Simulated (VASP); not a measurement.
# Te (R-3m) in VASP: settings compared, part 2 of 2

VASP 6.6.1. Earlier steps stand in the parts before.

**5. Single point, PBE**

This run uses another cell than the first one, of 31.15 Å³/atom.

Contents of INCAR:

```
ALGO = Normal
EDIFF = 1E-7
ENCUT = 520
GGA = PE
ISIF = 2
ISMEAR = 0
LASPH = T
LCHARG = T
LELF = T
LREAL = F
LVHAR = T
LWAVE = F
NBANDS = 9
NELM = 100
PREC = Accurate
SIGMA = 0.05
```

Contents of KPOINTS:

```
k-points
0
Gamma
  7 7 7
```

Contents of POSCAR:

```
Te
1.0
    2.3059043427      1.3313144930      1.6909537039
   -2.3059043427      1.3313144930      1.6909537039
    0.0000000000     -2.6626289860      1.6909537039
Te
1
Direct
    0.5000000000      0.5000000000      0.5000000000
```

Potentials or basis: VASP PAW PBE potentials, release 64 (Te).

Launch:

```sh
> cat potpaw_PBE.64/Te/POTCAR > POTCAR
> mpirun -np 1 vasp_std > vasp.out
```

OUTCAR:

```text
EDIFF = 1E-7
   ENCUT = 520
   GGA = PE
   ISIF = 2
   ISMEAR = 0
   LASPH = T
   LREAL = F
   NELM = 100
   PREC = Accurate

 ion  position               nearest neighbor table
   1  0.500  0.500  0.500-

  LATTYP: Found a trigonal (rhomboedric) cell.
 ALAT       =     3.1541904739
 COS(alpha) =    -0.0688991668

  Lattice vectors:

 A1 = (   2.3059043427,   1.3313144930,   1.6909537039)
 A2 = (  -2.3059043427,   1.3313144930,   1.6909537039)
 A3 = (   0.0000000000,  -2.6626289860,   1.6909537039)

Analysis of symmetry for initial positions (statically):
=====================================================================
 Subroutine PRICEL returns:
 Original cell was already a primitive cell.

 Routine SETGRP: Setting up the symmetry group for a
 trigonal (rhombohedral) supercell.

 Subroutine GETGRP returns: Found 12 space group operations
 (whereof 12 operations were pure point group operations)
 out of a pool of 12 trial point group operations.

The static configuration has the point symmetry D_3d.

Analysis of symmetry for dynamics (positions and initial velocities):
=====================================================================
 Subroutine PRICEL returns:
 Original cell was already a primitive cell.

 Routine SETGRP: Setting up the symmetry group for a
 trigonal (rhombohedral) supercell.

 Subroutine GETGRP returns: Found 12 space group operations
 (whereof 12 operations were pure point group operations)
 out of a pool of 12 trial point group operations.

The dynamic configuration has the point symmetry D_3d.

 Subroutine INISYM returns: Found 12 space group operations
 (whereof 12 operations are pure point group operations),
 and found     1 'primitive' translations

----------------------------------------------------------------------------------------

                                     Primitive cell

  volume of cell :      31.1462

  direct lattice vectors                    reciprocal lattice vectors
     2.305904343  1.331314493  1.690953704     0.216834667  0.125189553  0.197127415
    -2.305904343  1.331314493  1.690953704    -0.216834667  0.125189553  0.197127415
     0.000000000 -2.662628986  1.690953704     0.000000000 -0.250379107  0.197127415

  length of vectors
     3.154190474  3.154190474  3.154190474     0.318667405  0.318667405  0.318667405

  position of ions in fractional coordinates (direct lattice)
     0.500000000  0.500000000  0.500000000

  ion indices of the primitive-cell ions
   primitive index   ion index
                 1           1

----------------------------------------------------------------------------------------

 KPOINTS: k-points

Automatic generation of k-mesh.
 Grid dimensions read from file:
 generate k-points for:    7    7    7

 Generating k-lattice:

  Cartesian coordinates                     Fractional coordinates (reciprocal lattice)
     0.030976381  0.017884222  0.028161059     0.142857143  0.000000000  0.000000000
    -0.030976381  0.017884222  0.028161059     0.000000000  0.142857143  0.000000000
     0.000000000 -0.035768444  0.028161059     0.000000000  0.000000000  0.142857143

  Length of vectors
     0.045523915  0.045523915  0.045523915

  Shift w.r.t. Gamma in fractional coordinates (k-lattice)
     0.000000000  0.000000000  0.000000000

 Subroutine IBZKPT returns following result:
 ===========================================

 Found     44 irreducible k-points:

 Following reciprocal coordinates:
            Coordinates               Weight
  0.000000  0.000000  0.000000      1.000000
  0.142857 -0.000000  0.000000      6.000000
  0.285714 -0.000000  0.000000      6.000000
  0.428571  0.000000  0.000000      6.000000
  0.142857  0.142857  0.000000      6.000000
  0.285714  0.142857  0.000000     12.000000
[... 16 lines left out ...]
  0.285714  0.285714  0.142857      6.000000
  0.428571  0.285714  0.142857     12.000000
 [... further k-points ...]
   k-points           NKPTS =     44   k-points in BZ     NKDIM =     44   number of bands    NBANDS=      9
   number of dos      NEDOS =    301   number of ions     NIONS =      1
   total plane-waves  NPLWV =  13824
   dimension x,y,z NGX =    24 NGY =   24 NGZ =   24
   dimension x,y,z NGXF=    48 NGYF=   48 NGZF=   48
   ions per type =               1
   NGX,Y,Z   is equivalent  to a cutoff of  12.65, 12.65, 12.65 a.u.
   NGXF,Y,Z  is equivalent  to a cutoff of  25.30, 25.30, 25.30 a.u.
 SYSTEM =  unknown system
   PREC   = accura    normal or accurate (medium, high low for compatibility)
   ISTART =      0    job   : 0-new  1-cont  2-samecut
   ICHARG =      2    charge: 1-file 2-atom 10-const
   ISPIN  =      1    spin polarized calculation?
   LNONCOLLINEAR =      F non collinear calculations
   LSORBIT =      F    spin-orbit coupling
   LASPH  =      T    aspherical Exc in radial PAW
   ENCUT  =  520.0 eV  38.22 Ry    6.18 a.u.   5.86  5.86  5.86*2*pi/ulx,y,z
   NELM   =    100;   NELMIN=  2; NELMDL= -5     # of ELM steps
   EDIFF  = 0.1E-06   stopping-criterion for ELM
   LREAL  =      F    real-space projection
   EDIFFG = 0.1E-05   stopping-criterion for IOM
   NSW    =      0    number of steps for IOM
   IBRION =     -1    ionic relax: 0-MD 1-quasi-New 2-CG
   NFREE  =      0    steps in history (QN), initial steepest desc. (CG)
   ISIF   =      2    stress and relaxation
   ISYM   =      2    0-nonsym 1-usesym 2-fastsym
   POTIM  = 0.5000    time-step for ionic-motion
   TEBEG  =    0.0;   TEEND  =   0.0 temperature during run
   PSTRESS=    0.0 pullay stress
   NELECT =       6.0000    total number of electrons
   NUPDOWN=      -1.0000    fix difference up-down
   EMIN   =  10.00;   EMAX   =-10.00  energy-range for DOS
   EFERMI =   0.00;   METHOD = LEGACY
   ISMEAR =     0;   SIGMA  =   0.05  broadening in eV -4-tet -1-fermi 0-gaus
   EFERMI_NEDOS =   21; number of points for ismear=-14 and -15
   IALGO  =     38    algorithm
   IMIX   =      4    mixing-type and parameters
     AMIX     =   0.40;   BMIX     =  1.00
     AMIX_MAG =   1.60;   BMIX_MAG =  1.00
  volume/ion in A,a.u.               =      31.15       210.18
  Fermi-wavevector in a.u.,A,eV,Ry     =   0.945490  1.786717 12.162947  0.893951
  Thomas-Fermi vector in A             =   2.073397
   LORBIT       =      0    0 simple, 1 ext, 2 COOP (PROOUT), +10 PAW based schemes
   GGA     = PE    functional components
   LHFCALC =     F    Hartree Fock is set to
   AEXX    =    0.0000 exact exchange contribution
   IVDW    =     0    specifies the selected vdW correction
   LEPSILON=     F    determine dielectric tensor
   LRPA    =     F    only Hartree local field effects (RPA)
 non-spin polarized calculation
 Gauss-broadening in eV      SIGMA  =   0.05
  energy-cutoff  :      520.00
  volume of cell :       31.15
 maximum number of plane-waves:       850
   NGX = 11   NGY = 11   NGZ = 11

 number of electron       5.9999999 magnetization

 Free energy of the ion-electron system (eV)
  ---------------------------------------------------
  ext. energy  EPLUGINS =         0.00000000
  ---------------------------------------------------
  free energy    TOTEN  =        -3.05292379 eV

  energy without entropy =       -3.05136797  energy(sigma->0) =       -3.05214588

 E-fermi :   7.2427     XC(G=0):  -9.5089

 val. band max:        7.2414930543   @ k =  -0.2857   0.1429   0.0000
 cond. band min:       7.2700155330   @ k =  -0.2857   0.1429   0.1429
 fundamental gap:      0.0285224787
 Fermi energy:         7.2426913007

 k-point     1 :       0.0000    0.0000    0.0000
  band No.  band energies     occupation
      1      -6.8919      2.00000
      2       8.0388      0.00000
      3       8.5230      0.00000
      4       8.5230      0.00000
      5      13.1438      0.00000
      6      13.1438      0.00000
      7      13.7988      0.00000
      8      23.9079      0.00000
      9      24.0927      0.00000

 k-point     2 :       0.1429   -0.0000    0.0000
  band No.  band energies     occupation
      1      -6.6391      2.00000
      2       6.1100      2.00000
      3       8.4204      0.00000
      4       8.7310      0.00000
      5      13.3805      0.00000
      6      13.8294      0.00000
      7      16.0949      0.00000
      8      21.1938      0.00000
      9      21.2933      0.00000
[... 253 lines left out ...]
 k-point    24 :       0.4286    0.2857    0.1429
  band No.  band energies     occupation
      1      -3.8526      2.00000
      2       2.0772      2.00000
      3       4.6562      2.00000
      4       8.0526      0.00000
      5      11.7747      0.00000
      6      15.3545      0.00000
      7      18.0809      0.00000
      8      19.8153      0.00000
      9      22.9869      0.00000

 [... further k-points ...]

------------------------ aborting loop because EDIFF is reached ----------------------------------------

  FORCE on cell =-STRESS in cart. coord.  units (eV):
  Direction    XX          YY          ZZ          XY          YZ          ZX
  --------------------------------------------------------------------------------------
  -------------------------------------------------------------------------------------
  Total        0.3676587      0.3676587      0.5362648      0.0000000     -0.0000000      0.0000000
  in kB       18.9125665     18.9125665     27.5857610      0.0000000     -0.0000000      0.0000000
  external PRESSURE =      21.8036313 kB  Pullay stress =       0.0000000 kB

 VOLUME and BASIS-vectors are now :
 -----------------------------------------------------------------------------
  energy-cutoff  :      520.00
  volume of cell :       31.15
      direct lattice vectors                 reciprocal lattice vectors
     2.305904343  1.331314493  1.690953704     0.216834667  0.125189553  0.197127415
    -2.305904343  1.331314493  1.690953704    -0.216834667  0.125189553  0.197127415
     0.000000000 -2.662628986  1.690953704     0.000000000 -0.250379107  0.197127415

 POSITION                                       TOTAL-FORCE (eV/Angst)
 -----------------------------------------------------------------------------------
      0.00000      0.00000      2.53643         0.000000      0.000000     -0.000000
 -----------------------------------------------------------------------------------
    total drift:                                0.000000      0.000000     -0.000000

  FREE ENERGIE OF THE ION-ELECTRON SYSTEM (eV)
  ---------------------------------------------------
  free  energy   TOTEN  =        -3.0529237851 eV

  energy  without entropy=       -3.0513679732  energy(sigma->0) =       -3.05214588
```

stdout:

```text
POSCAR found type information on POSCAR Te
 POSCAR found :  1 types and       1 ions
 scaLAPACK will be used
 LDA part: xc-table for (Slater+PW92), standard interpolation
 POSCAR, INCAR and KPOINTS ok, starting setup
 FFT: planning ... GRIDC
 FFT: planning ... GRID_SOFT
 FFT: planning ... GRID
 WAVECAR not read
 entering main loop
```

Wall time 3.4 s (1 thread of AMD EPYC 9R45 (Zen 5), shared host); peak memory 0.11 GiB.

Results:

- Free energy: -3.0529 eV
- Pressure: 2.2 GPa
- Band gap on the k mesh: zero (bands 3 and 4 overlap by 4.88 eV)

Levels at points of the mesh, in eV from the Fermi level:
```csv
k point,band 1,band 2,band 3,band 4,band 5,band 6
"(0.00, 0.00, 0.00)",-14.13,0.80,1.28,1.28,5.90,5.90
```

Caveat: spin-orbit coupling is left out, which moves the levels of the heavy elements.

**6. Summary**

```tsv
level	cell	k mesh	cutoff (eV)	smearing	gap on the mesh (eV)	pressure (GPa)
r2SCAN	a = 3.090 Å, angles 94.0°, 1 atom	9 × 9 × 9	550	fermi-dirac 0.05 eV	none	6.5
r2SCAN	a = 3.133 Å, angles 94.0°, 1 atom	9 × 9 × 9	550	fermi-dirac 0.05 eV	none	3.4
r2SCAN	a = 3.154 Å, angles 94.0°, 1 atom	9 × 9 × 9	550	fermi-dirac 0.05 eV	none	2.1
PBE	a = 3.154 Å, angles 94.0°, 1 atom	7 × 7 × 7	520	gaussian 0.05 eV	none	2.2
```

Alike in all rows: task single point; potentials or basis VASP PAW PBE potentials, release 64 (Te); no spin polarisation.

Caveats: spin-orbit coupling is left out, which moves the levels of the heavy elements; the PAW data sets were made with another functional, which shifts forces and pressure a little (at least some runs); the cell stands under pressure (at least some runs).

Absolute energies hang on the potentials; compare differences alone.

The gap in the log of VASP goes by the Fermi energy; the results here count the filled bands.